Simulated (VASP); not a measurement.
# Pt (Fm-3m) in VASP: notebook, part 2 of 2

VASP 6.6.1. Earlier steps stand in the parts before.

### Step 3. Relaxation of cell and atoms, PBEsol

This run uses another cell than the first one, of 15.08 Å³/atom.

INCAR

```
PREC = Accurate
ENCUT = 600
EDIFF = 1E-7
ISMEAR = 0
SIGMA = 0.1
LREAL = False
LASPH = True
NELM = 80
ALGO = Normal
ISIF = 3
LWAVE = False
LCHARG = False
GGA = PS
IBRION = 2
NSW = 100
EDIFFG = -0.005
```

KPOINTS

```
Automatic mesh
0
Gamma
  18 18 18
```

POSCAR

```
Pt
1.0
    0.0000000000      1.9609000000      1.9609000000
    1.9609000000      0.0000000000      1.9609000000
    1.9609000000      1.9609000000      0.0000000000
Pt
1
Direct
    0.0000000000      0.0000000000      0.0000000000
```

Potentials or basis: VASP PAW PBE potentials, release 64 (Pt).

Launch:

```console
> cat potpaw_PBE.64/Pt/POTCAR > POTCAR
> mpirun -np 1 vasp_std > vasp.out
```

OUTCAR:

```text
PREC = Accurate
   ENCUT = 600
   EDIFF = 1E-7
   ISMEAR = 0
   LREAL = False
   LASPH = True
   NELM = 80
   ISIF = 3
   GGA = PS
   IBRION = 2
   NSW = 100
   EDIFFG = -0.005

 ion  position               nearest neighbor table
   1  0.000  0.000  0.000-

  LATTYP: Found a face centered cubic cell.
 ALAT       =     3.9218000000

  Lattice vectors:

 A1 = (   0.0000000000,   1.9609000000,   1.9609000000)
 A2 = (   1.9609000000,   0.0000000000,   1.9609000000)
 A3 = (   1.9609000000,   1.9609000000,   0.0000000000)

Analysis of symmetry for initial positions (statically):
=====================================================================
 Subroutine PRICEL returns:
 Original cell was already a primitive cell.

 Routine SETGRP: Setting up the symmetry group for a
 face centered cubic supercell.

 Subroutine GETGRP returns: Found 48 space group operations
 (whereof 48 operations were pure point group operations)
 out of a pool of 48 trial point group operations.

The static configuration has the point symmetry O_h .

Analysis of symmetry for dynamics (positions and initial velocities):
=====================================================================
 Subroutine PRICEL returns:
 Original cell was already a primitive cell.

 Routine SETGRP: Setting up the symmetry group for a
 face centered cubic supercell.

 Subroutine GETGRP returns: Found 48 space group operations
 (whereof 48 operations were pure point group operations)
 out of a pool of 48 trial point group operations.

The dynamic configuration has the point symmetry O_h .

 Subroutine INISYM returns: Found 48 space group operations
 (whereof 48 operations are pure point group operations),
 and found     1 'primitive' translations

----------------------------------------------------------------------------------------

                                     Primitive cell
[... 126 lines left out ...]
 NGX is ok and might be reduce to    24
   NGX = 11   NGY = 11   NGZ = 11

--------------------------------------- Ionic step        1  -------------------------------------------

 number of electron      10.0000000 magnetization

 Free energy of the ion-electron system (eV)
  ---------------------------------------------------
  ext. energy  EPLUGINS =         0.00000000
  ---------------------------------------------------
  free energy    TOTEN  =        -6.96532490 eV

  energy without entropy =       -6.95463240  energy(sigma->0) =       -6.95997865

------------------------ aborting loop because EDIFF is reached ----------------------------------------

  FORCE on cell =-STRESS in cart. coord.  units (eV):
  Direction    XX          YY          ZZ          XY          YZ          ZX
  --------------------------------------------------------------------------------------
  -------------------------------------------------------------------------------------
  Total       -0.1081291     -0.1081291     -0.1081291      0.0000000      0.0000000     -0.0000000
  in kB      -11.4883268    -11.4883268    -11.4883268      0.0000000      0.0000000     -0.0000000
  external PRESSURE =     -11.4883268 kB  Pullay stress =       0.0000000 kB
[... 57 lines left out ...]
--------------------------------------- Ionic step        3  -------------------------------------------

 number of electron      10.0000000 magnetization

 Free energy of the ion-electron system (eV)
  ---------------------------------------------------
  ext. energy  EPLUGINS =         0.00000000
  ---------------------------------------------------
  free energy    TOTEN  =        -6.96554582 eV

  energy without entropy =       -6.95492425  energy(sigma->0) =       -6.96023503

 E-fermi :  11.1772     XC(G=0): -13.6527

 val. band max:       11.1767569345   @ k =  -0.3333   0.3889   0.1111
 cond. band min:      11.1878047340   @ k =   0.3889   0.2222   0.0000
 fundamental gap:      0.0110477995
 Fermi energy:        11.1772376393

 k-point     1 :       0.0000    0.0000    0.0000
  band No.  band energies     occupation
      1       0.8332      2.00000
      2       7.3432      2.00000
      3       7.3432      2.00000
      4       7.3432      2.00000
      5       9.5362      2.00000
      6       9.5362      2.00000
      7      25.7888      0.00000
      8      30.7691      0.00000
      9      30.7691      0.00000
[... 265 lines left out ...]
 k-point    24 :      -0.2222    0.0556    0.0000
  band No.  band energies     occupation
      1       2.8905      2.00000
      2       6.8383      2.00000
      3       7.7405      2.00000
      4       7.8097      2.00000
      5       9.3340      2.00000
      6      10.0224      2.00000
      7      24.8400      0.00000
      8      27.7147      0.00000
      9      32.2463      0.00000

 [... further k-points ...]

------------------------ aborting loop because EDIFF is reached ----------------------------------------

  FORCE on cell =-STRESS in cart. coord.  units (eV):
  Direction    XX          YY          ZZ          XY          YZ          ZX
  --------------------------------------------------------------------------------------
  -------------------------------------------------------------------------------------
  Total        0.0002970      0.0002970      0.0002970      0.0000000      0.0000000     -0.0000000
  in kB        0.0316782      0.0316782      0.0316782      0.0000000      0.0000000     -0.0000000
  external PRESSURE =       0.0316782 kB  Pullay stress =       0.0000000 kB
[... 16 lines left out ...]
  FREE ENERGIE OF THE ION-ELECTRON SYSTEM (eV)
  ---------------------------------------------------
  free  energy   TOTEN  =        -6.9655458239 eV

  energy  without entropy=       -6.9549242460  energy(sigma->0) =       -6.96023503

 reached required accuracy - stopping structural energy minimisation
```

CONTCAR:

```text
Pt
   1.00000000000000
    -0.0000000000000000    1.9582688942674187    1.9582688942674187
     1.9582688942674187    0.0000000000000000    1.9582688942674187
     1.9582688942674187    1.9582688942674187   -0.0000000000000000
  Pt
     1
Direct
     0.0000000000000000    0.0000000000000000    0.0000000000000000

  0.00000000E+00  0.00000000E+00  0.00000000E+00
```

It took 90 s on 1 thread of Intel Xeon 8259CL, shared host; peak memory 0.17 GiB.

What came out:

```yaml
Free_energy: -6.9655 eV
Relaxed_volume: 15.02 Å³/atom
Relaxed_cell: a = 2.769 Å, b = 2.769 Å, c = 2.769 Å, α = 60.00°, β = 60.00°, γ = 60.00°
Space_group_after_relaxing_to_0.1_Å: Fm-3m (No. 225)
Energy_gained_by_relaxing: 0.2 meV/atom
Ionic_steps: 3
Pressure_after_relaxing: 0.0 GPa
Band_gap_on_the_k_mesh: zero (bands 5 and 6 overlap by 2.25 eV)
```

Step by step:
| step | energy change (eV) | largest force (eV/Å) | pressure (GPa) | volume (Å³) |
| --- | --- | --- | --- | --- |
| 1 | 0.0000 | 0.0000 | -1.15 | 15.08 |
| 2 | 0.0016 | 0.0000 | 3.49 | 14.85 |
| 3 | -0.0002 | 0.0000 | 0.00 | 15.02 |

Final structure:
```
CELL_PARAMETERS angstrom
0.00000 1.95827 1.95827
1.95827 0.00000 1.95827
1.95827 1.95827 0.00000
ATOMIC_POSITIONS crystal
Pt 0.00000 0.00000 0.00000
```

Levels at points of the mesh, in eV from the Fermi level:
| k point | band 2 | band 3 | band 4 | band 5 | band 6 | band 7 | band 8 | band 9 |
| --- | --- | --- | --- | --- | --- | --- | --- | --- |
| (0.00, 0.00, 0.00) | -3.83 | -3.83 | -3.83 | -1.64 | -1.64 | 14.61 | 19.59 | 19.59 |
| (0.50, 0.00, 0.00) | -3.89 | -3.89 | -0.57 | 0.04 | 0.04 | 5.83 | 14.17 | 18.97 |
| (0.50, 0.50, 0.00) | -6.69 | 0.02 | 0.49 | 0.49 | 1.70 | 8.87 | 11.35 | 11.35 |

Caveat: the PAW data sets were made with another functional, which shifts forces and pressure a little; spin-orbit coupling is left out, which moves the levels of the heavy elements.

### Step 4. Single point, PBEsol, non-collinear spin, zero start, spin-orbit coupling

INCAR

```
SYSTEM = Pt
PREC     = Accurate       ! precision mode
ENCUT    = 520            ! plane-wave cutoff, eV
EDIFF    = 1E-7           ! SCF threshold, eV
ISMEAR   = 0              ! smearing method
SIGMA    = 0.1            ! smearing width, eV
LREAL    = .False.        ! projectors in reciprocal space
LASPH    = .True.         ! aspherical terms in the spheres
NELM     = 150            ! most SCF steps
ALGO     = Normal         ! electronic algorithm
ISIF     = 2              ! what is computed and relaxed
LWAVE    = .False.        ! write WAVECAR
LCHARG   = .False.        ! write CHGCAR
MAGMOM   = 0 0 0          ! initial moments
LORBIT   = 11             ! projections on sites
LSORBIT  = .True.         ! spin-orbit coupling
GGA_COMPAT= .False.      
LORBMOM  = .True.       
LMAXMIX  = 4              ! l up to which the mixer works
GGA      = PS             ! functional
NBANDS   = 21             ! bands
```

KPOINTS

```
Automatic mesh
0
Gamma
  18 18 18
  0 0 0
```

POSCAR

```
Pt
1.0
    0.0000000000      1.9590400304      1.9590400304
    1.9590400304      0.0000000000      1.9590400304
    1.9590400304      1.9590400304      0.0000000000
Pt
1
Direct
    0.0000000000      0.0000000000      0.0000000000
```

Launch:

```console
> cat potpaw_PBE.64/Pt/POTCAR > POTCAR
> mpirun -np 1 vasp_ncl > vasp.out
```

Wall time 3.6 min (1 thread of Intel Xeon 8259CL, shared host); peak memory 0.26 GiB.

It converged, with:

```
Free energy                                           : -7.3620 eV
Pressure                                              : 0.4 GPa
Net moment                                            : 0.00 μB per cell
Valence electrons inside the program's atomic spheres : Pt 9.29
```

Moments on the atoms (μB; x, y, z):
```
Pt  0.00 0.00 0.00
```

Caveat: the PAW data sets were made with another functional, which shifts forces and pressure a little.

### Step 5. Overview

| task | level | spin | cell | cutoff (eV) | gap on the mesh (eV) | pressure (GPa) |
| --- | --- | --- | --- | --- | --- | --- |
| single point | r2SCAN | off | a = 2.771 Å, angles 60.0°, 1 atom | 520 | none | 5.6 |
| relaxation of cell and atoms | PBEsol | off | relaxed from a = 2.773 Å, angles 60.0°, 1 atom | 600 | none | 0.0 |
| single point | PBEsol | non-collinear, zero start, SOC | a = 2.771 Å, angles 60.0°, 1 atom | 520 | - | 0.4 |

Alike in all rows: potentials or basis VASP PAW PBE potentials, release 64 (Pt); k mesh 18 × 18 × 18; smearing gaussian 0.1 eV.

Caveats: the PAW data sets were made with another functional, which shifts forces and pressure a little; spin-orbit coupling is left out, which moves the levels of the heavy elements (at least some runs); the cell stands under pressure (at least some runs).

Total energies depend on the potentials used, so only differences within one code and one set of settings carry meaning.
